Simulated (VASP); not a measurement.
# Au in VASP: single point with LDA

Aim: the single point of Au with LDA.

All numbers are computed with VASP 6.6.1; they aren't measurements. Logs are shortened: lines on timing, memory, paths and dates and some standing lists are left out, and cuts for length are marked.

## (1) The cell of the first run

The cell holds a slab with vacuum, 11 atoms: a = 4.047 Å, b = 2.862 Å, c = 30.308 Å, α = 90.00°, β = 90.00°, γ = 90.00°.

## (2) Single point, LDA

Input file INCAR:

```
PREC     = Accurate       # precision mode
ENCUT    = 520            # plane-wave cutoff, eV
EDIFF    = 1E-6           # SCF threshold, eV
ISMEAR   = 1              # smearing method
SIGMA    = 0.1            # smearing width, eV
LREAL    = F              # projectors in reciprocal space
LASPH    = T              # aspherical terms in the spheres
NELM     = 80             # most SCF steps
ALGO     = Normal         # electronic algorithm
ISIF     = 2              # what is computed and relaxed
LWAVE    = F              # write WAVECAR
LCHARG   = F              # write CHGCAR
LDIPOL   = T            
IDIPOL   = 3            
DIPOL    = 0.5 0.5 0.500
NBANDS   = 72             # bands
```

Input file KPOINTS:

```
Automatic mesh
0
Gamma
  8 11 1
```

Input file POSCAR:

```
Au
1.0
    4.0467814740      0.0000000000      0.0000000000
    0.0000000000      2.8615066220      0.0000000000
    0.0000000000      0.0000000000     30.3075331110
Au
11
Direct
    0.0000000000      0.0000000000      0.2678086233
    0.5000000000      0.5000000000      0.3087023469
    0.0000000000      0.0000000000      0.3592830877
    0.5000000000      0.5000000000      0.4052010640
    0.0000000000      0.0000000000      0.4528598213
    0.5000000000      0.5000000000      0.4999999991
    0.0000000000      0.0000000000      0.5471401765
    0.5000000000      0.5000000000      0.5947989351
    0.0000000000      0.0000000000      0.6407169131
    0.5000000000      0.5000000000      0.6912976544
    0.0000000000      0.0000000000      0.7321913786
```

Potentials or basis: VASP PAW LDA potentials, release 64 (Au).

Command:

```sh
cat potpaw_LDA.64/Au/POTCAR > POTCAR
mpirun -np 1 vasp_std > vasp.out
```

OUTCAR:

```text
PREC = Accurate
   ENCUT = 520
   EDIFF = 1E-6
   ISMEAR = 1
   LREAL = F
   LASPH = T
   NELM = 80
   ISIF = 2

 ion  position               nearest neighbor table
   1  0.000  0.000  0.268-   2 2.77   2 2.77   2 2.77   2 2.77   3 2.77
   2  0.500  0.500  0.309-   1 2.77   1 2.77   1 2.77   1 2.77   3 2.91   3 2.91   3 2.91   3 2.91
                             4 2.92
   3  0.000  0.000  0.359-   1 2.77   5 2.84   4 2.84   4 2.84   4 2.84   4 2.84   2 2.91   2 2.91
                             2 2.91   2 2.91
   4  0.500  0.500  0.405-   3 2.84   3 2.84   3 2.84   3 2.84   5 2.87   5 2.87   5 2.87   5 2.87
                             6 2.87   2 2.92
   5  0.000  0.000  0.453-   3 2.84   7 2.86   6 2.86   6 2.86   6 2.86   6 2.86   4 2.87   4 2.87
                             4 2.87   4 2.87
   6  0.500  0.500  0.500-   7 2.86   7 2.86   7 2.86   7 2.86   5 2.86   5 2.86   5 2.86   5 2.86
                             4 2.87   8 2.87
   7  0.000  0.000  0.547-   9 2.84   5 2.86   6 2.86   6 2.86   6 2.86   6 2.86   8 2.87   8 2.87
                             8 2.87   8 2.87
   8  0.500  0.500  0.595-   9 2.84   9 2.84   9 2.84   9 2.84   7 2.87   7 2.87   7 2.87   7 2.87
                             6 2.87  10 2.92
   9  0.000  0.000  0.641-  11 2.77   7 2.84   8 2.84   8 2.84   8 2.84   8 2.84  10 2.91  10 2.91
                            10 2.91  10 2.91
  10  0.500  0.500  0.691-  11 2.77  11 2.77  11 2.77  11 2.77   9 2.91   9 2.91   9 2.91   9 2.91
                             8 2.92
  11  0.000  0.000  0.732-  10 2.77  10 2.77  10 2.77  10 2.77   9 2.77

  LATTYP: Found a simple orthorhombic cell.
 ALAT       =     2.8615066220
 B/A-ratio  =     1.4142135625
 C/A-ratio  =    10.5914600644

  Lattice vectors:

 A1 = (   0.0000000000,  -2.8615066220,   0.0000000000)
 A2 = (   4.0467814740,   0.0000000000,   0.0000000000)
 A3 = (   0.0000000000,   0.0000000000,  30.3075331110)

Analysis of symmetry for initial positions (statically):
=====================================================================
 Subroutine PRICEL returns:
 Original cell was already a primitive cell.

 Routine SETGRP: Setting up the symmetry group for a
 simple orthorhombic supercell.

 Subroutine GETGRP returns: Found  8 space group operations
 (whereof  8 operations were pure point group operations)
 out of a pool of  8 trial point group operations.

The static configuration has the point symmetry D_2h.

Analysis of symmetry for dynamics (positions and initial velocities):
=====================================================================
 Subroutine PRICEL returns:
 Original cell was already a primitive cell.

 Routine SETGRP: Setting up the symmetry group for a
 simple orthorhombic supercell.

 Subroutine GETGRP returns: Found  8 space group operations
 (whereof  8 operations were pure point group operations)
 out of a pool of  8 trial point group operations.

The dynamic configuration has the point symmetry D_2h.

 Subroutine INISYM returns: Found  8 space group operations
 (whereof  8 operations are pure point group operations),
 and found     1 'primitive' translations

----------------------------------------------------------------------------------------

                                     Primitive cell

  volume of cell :     350.9580

  direct lattice vectors                    reciprocal lattice vectors
     4.046781474  0.000000000  0.000000000     0.247109958  0.000000000  0.000000000
     0.000000000  2.861506622  0.000000000     0.000000000  0.349466254  0.000000000
     0.000000000  0.000000000 30.307533111     0.000000000  0.000000000  0.032995097

  length of vectors
     4.046781474  2.861506622 30.307533111     0.247109958  0.349466254  0.032995097

  position of ions in fractional coordinates (direct lattice)
     0.000000000  0.000000000  0.267808623
     0.500000000  0.500000000  0.308702347
     0.000000000  0.000000000  0.359283088
     0.500000000  0.500000000  0.405201064
     0.000000000  0.000000000  0.452859821
     0.500000000  0.500000000  0.499999999
     0.000000000  0.000000000  0.547140177
     0.500000000  0.500000000  0.594798935
     0.000000000  0.000000000  0.640716913
     0.500000000  0.500000000  0.691297654
     0.000000000  0.000000000  0.732191379
[... 28 lines left out ...]
     0.000000000  0.000000000  0.032995097     0.000000000  0.000000000  1.000000000

  Length of vectors
     0.030888745  0.031769659  0.032995097

  Shift w.r.t. Gamma in fractional coordinates (k-lattice)
     0.000000000  0.000000000  0.000000000

 Subroutine IBZKPT returns following result:
 ===========================================

 Found     30 irreducible k-points:

 Following reciprocal coordinates:
            Coordinates               Weight
  0.000000  0.000000  0.000000      1.000000
  0.125000  0.000000  0.000000      2.000000
  0.250000  0.000000  0.000000      2.000000
  0.375000  0.000000  0.000000      2.000000
  0.500000  0.000000  0.000000      1.000000
  0.000000  0.090909  0.000000      2.000000
[... 16 lines left out ...]
  0.250000  0.363636  0.000000      4.000000
  0.375000  0.363636  0.000000      4.000000
 [... further k-points ...]
   k-points           NKPTS =     30   k-points in BZ     NKDIM =     30   number of bands    NBANDS=     72
   number of dos      NEDOS =    301   number of ions     NIONS =     11
   total plane-waves  NPLWV = 172800
   dimension x,y,z NGX =    30 NGY =   24 NGZ =  240
   dimension x,y,z NGXF=    60 NGYF=   48 NGZF=  480
   ions per type =              11
   NGX,Y,Z   is equivalent  to a cutoff of  12.32, 13.94, 13.16 a.u.
   NGXF,Y,Z  is equivalent  to a cutoff of  24.65, 27.89, 26.33 a.u.
 SYSTEM =  unknown system
   PREC   = accura    normal or accurate (medium, high low for compatibility)
   ISTART =      0    job   : 0-new  1-cont  2-samecut
   ICHARG =      2    charge: 1-file 2-atom 10-const
   ISPIN  =      1    spin polarized calculation?
   LNONCOLLINEAR =      F non collinear calculations
   LSORBIT =      F    spin-orbit coupling
   LASPH  =      T    aspherical Exc in radial PAW
   ENCUT  =  520.0 eV  38.22 Ry    6.18 a.u.   7.52  5.32 56.35*2*pi/ulx,y,z
   NELM   =     80;   NELMIN=  2; NELMDL= -5     # of ELM steps
   EDIFF  = 0.1E-05   stopping-criterion for ELM
   LREAL  =      F    real-space projection
   EDIFFG = 0.1E-04   stopping-criterion for IOM
   NSW    =      0    number of steps for IOM
   IBRION =     -1    ionic relax: 0-MD 1-quasi-New 2-CG
   NFREE  =      0    steps in history (QN), initial steepest desc. (CG)
   ISIF   =      2    stress and relaxation
   ISYM   =      2    0-nonsym 1-usesym 2-fastsym
   POTIM  = 0.5000    time-step for ionic-motion
   TEBEG  =    0.0;   TEEND  =   0.0 temperature during run
   PSTRESS=    0.0 pullay stress
   NELECT =     121.0000    total number of electrons
   NUPDOWN=      -1.0000    fix difference up-down
   EMIN   =  10.00;   EMAX   =-10.00  energy-range for DOS
   EFERMI =   0.00;   METHOD = LEGACY
   ISMEAR =     1;   SIGMA  =   0.10  broadening in eV -4-tet -1-fermi 0-gaus
   EFERMI_NEDOS =   21; number of points for ismear=-14 and -15
   IALGO  =     38    algorithm
   IMIX   =      4    mixing-type and parameters
     AMIX     =   0.40;   BMIX     =  1.00
     AMIX_MAG =   1.60;   BMIX_MAG =  1.00
  volume/ion in A,a.u.               =      31.91       215.31
  Fermi-wavevector in a.u.,A,eV,Ry     =   1.147938  2.169287 17.929221  1.317761
  Thomas-Fermi vector in A             =   2.284615
   LORBIT       =      0    0 simple, 1 ext, 2 COOP (PROOUT), +10 PAW based schemes
   GGA     = CA    functional components
   LHFCALC =     F    Hartree Fock is set to
   AEXX    =    0.0000 exact exchange contribution
   IVDW    =     0    specifies the selected vdW correction
   LEPSILON=     F    determine dielectric tensor
   LRPA    =     F    only Hartree local field effects (RPA)
 non-spin polarized calculation
 Methfessel and Paxton  Order N= 1 SIGMA  =   0.10
  energy-cutoff  :      520.00
  volume of cell :      350.96
 maximum number of plane-waves:      9501
   NGX = 15   NGY = 11   NGZ =113

 dipolmoment           0.000000      0.000000     -0.000000 electrons x Angstroem

 number of electron     120.9999999 magnetization

 dipolmoment           0.000000      0.000000      0.000000 electrons x Angstroem

 Free energy of the ion-electron system (eV)
  ---------------------------------------------------
  ext. energy  EPLUGINS =         0.00000000
  ---------------------------------------------------
  free energy    TOTEN  =       -46.91558224 eV

  energy without entropy =      -46.91572117  energy(sigma->0) =      -46.91562855

 E-fermi :   2.5160     XC(G=0):  -7.4488

 val. band max:        2.5104778763   @ k =   0.2500   0.1818   0.0000
 cond. band min:       2.5458823650   @ k =   0.0000   0.4545   0.0000
 fundamental gap:      0.0354044887
 Fermi energy:         2.5159518354

 k-point     1 :       0.0000    0.0000    0.0000
  band No.  band energies     occupation
      1      -7.5535      2.00000
      2      -6.9936      2.00000
      3      -6.2132      2.00000
      4      -5.3282      2.00000
      5      -4.7647      2.00000
      6      -4.4724      2.00000
[... 1789 lines left out ...]
     71       7.7917      0.00000
     72       8.6903      0.00000

 [... further k-points ...]

------------------------ aborting loop because EDIFF is reached ----------------------------------------

 vacuum level on the upper side and lower side of the slab       (xc-potential included)        -0.120        -0.120

  FORCE on cell =-STRESS in cart. coord.  units (eV):
  Direction    XX          YY          ZZ          XY          YZ          ZX
  --------------------------------------------------------------------------------------
  -------------------------------------------------------------------------------------
  Total       -1.1333304     -2.8485466      0.4508934      0.0000000      0.0000000      0.0000000
  in kB       -5.1738287    -13.0040554      2.0583979      0.0000000      0.0000000      0.0000000
  external PRESSURE =      -5.3731621 kB  Pullay stress =       0.0000000 kB

 VOLUME and BASIS-vectors are now :
 -----------------------------------------------------------------------------
  energy-cutoff  :      520.00
  volume of cell :      350.96
      direct lattice vectors                 reciprocal lattice vectors
     4.046781474  0.000000000  0.000000000     0.247109958  0.000000000  0.000000000
     0.000000000  2.861506622  0.000000000     0.000000000  0.349466254  0.000000000
     0.000000000  0.000000000 30.307533111     0.000000000  0.000000000  0.032995097

 POSITION                                       TOTAL-FORCE (eV/Angst)
 -----------------------------------------------------------------------------------
      0.00000      0.00000      8.11662        -0.000000      0.000000     -0.039177
      2.02339      1.43075      9.35601        -0.000000     -0.000000     -0.001012
      0.00000      0.00000     10.88898         0.000000      0.000000     -0.010385
      2.02339      1.43075     12.28064        -0.000000      0.000000      0.009542
      0.00000      0.00000     13.72506        -0.000000      0.000000      0.006448
      2.02339      1.43075     15.15377        -0.000000      0.000000      0.000000
      0.00000      0.00000     16.58247        -0.000000      0.000000     -0.006448
      2.02339      1.43075     18.02689        -0.000000     -0.000000     -0.009542
      0.00000      0.00000     19.41855        -0.000000      0.000000      0.010385
      2.02339      1.43075     20.95153         0.000000      0.000000      0.001012
      0.00000      0.00000     22.19091        -0.000000      0.000000      0.039177
 -----------------------------------------------------------------------------------
    total drift:                                0.000000      0.000000      0.000002

  FREE ENERGIE OF THE ION-ELECTRON SYSTEM (eV)
  ---------------------------------------------------
  free  energy   TOTEN  =       -46.9155822431 eV

  energy  without entropy=      -46.9157211746  energy(sigma->0) =      -46.91562855

 vacuum level on the upper side and lower side of the slab         7.775         7.775
```

Run time: 20 min. Hardware: 1 thread of Oxide Virtual Turin-like, shared host; peak memory 0.6 GiB.

What came out:

```
Free energy            : -46.9156 eV
Largest force          : 0.039 eV/Å
Band gap on the k mesh : zero (an odd number of electrons rules out a gap without spin polarisation)
```

Forces on the atoms (eV/Å):
```
Au   0.000  0.000 -0.039
Au   0.000  0.000 -0.001
Au   0.000  0.000 -0.010
Au   0.000  0.000  0.010
Au   0.000  0.000  0.006
Au   0.000  0.000  0.000
Au   0.000  0.000 -0.006
Au   0.000  0.000 -0.010
Au   0.000  0.000  0.010
Au   0.000  0.000  0.001
Au   0.000  0.000  0.039
```

Caveat: spin-orbit coupling is left out, which moves the levels of the heavy elements.

The gap in the log of VASP goes by the Fermi energy; the results here count the filled bands.